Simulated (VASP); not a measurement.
Write the native input for VASP 6.6.1 that does the following.

```yaml
Task: relaxation of cell and atoms
Functional: PBEsol
Potentials_or_basis: VASP PAW PBE potentials, release 64 (V_sv, H)
Cutoff: 600 eV
k_mesh: 8 × 8 × 4
Occupations: gaussian, width 0.1 eV
Spin: no spin polarisation
Dipole_correction: no
Further_INCAR_settings: ALGO = Normal; EDIFF = 1e-07; IBRION = 2; EDIFFG = -0.05; NSW = 100; ISIF = 3
```

The structure of V2H lies in POSCAR:

```
V2H
1.0
    2.2300000000     -1.5000000000      0.0000000000
    2.2300000000      1.5000000000      0.0000000000
   -0.4274700000      0.0000000000      4.4394700000
V H
2 1
Direct
    0.7500000000      0.7500000000      0.7500000000
    0.2500000000      0.2500000000      0.2500000000
    0.5000000000      0.5000000000      0.0000000000
```

These files were run (other wordings do the same):

INCAR

```
PREC = Accurate
ENCUT = 600
EDIFF = 1E-7
ISMEAR = 0
SIGMA = 0.1
LREAL = False
LASPH = True
NELM = 100
ALGO = Normal
ISIF = 3
LWAVE = False
LCHARG = False
GGA = PS
IBRION = 2
NSW = 100
EDIFFG = -0.05
```

KPOINTS

```
regular mesh
0
Gamma
  8 8 4
```

Potentials or basis: VASP PAW PBE potentials, release 64 (V_sv, H).

The run is started by

```sh
$ cat potpaw_PBE.64/V_sv/POTCAR potpaw_PBE.64/H/POTCAR > POTCAR
$ mpirun -np 1 vasp_std > vasp.out
```

It gave:

The relaxed volume is 9.30 Å³/atom, the relaxed cell is a = 2.639 Å, b = 2.639 Å, c = 4.381 Å, α = 96.13°, β = 96.13°, γ = 67.26° and the space group after relaxing (to 0.05 Å) is C2/m (No. 12). The energy gained by relaxing is 100.9 meV/atom. The ionic steps are 7, the pressure after relaxing is 0.1 GPa and the largest force after relaxing is 0.047 eV/Å.

Caveat: the PAW data sets were made with another functional, which shifts forces and pressure a little; the relaxation stopped at a loose force limit of 0.05 eV/Å, so its end isn't a converged minimum.

Wall time 3 min on 1 thread of Intel(R) Xeon(R) 6975P-C (Granite Rapids), on a shared host, peak memory 0.19 GiB.
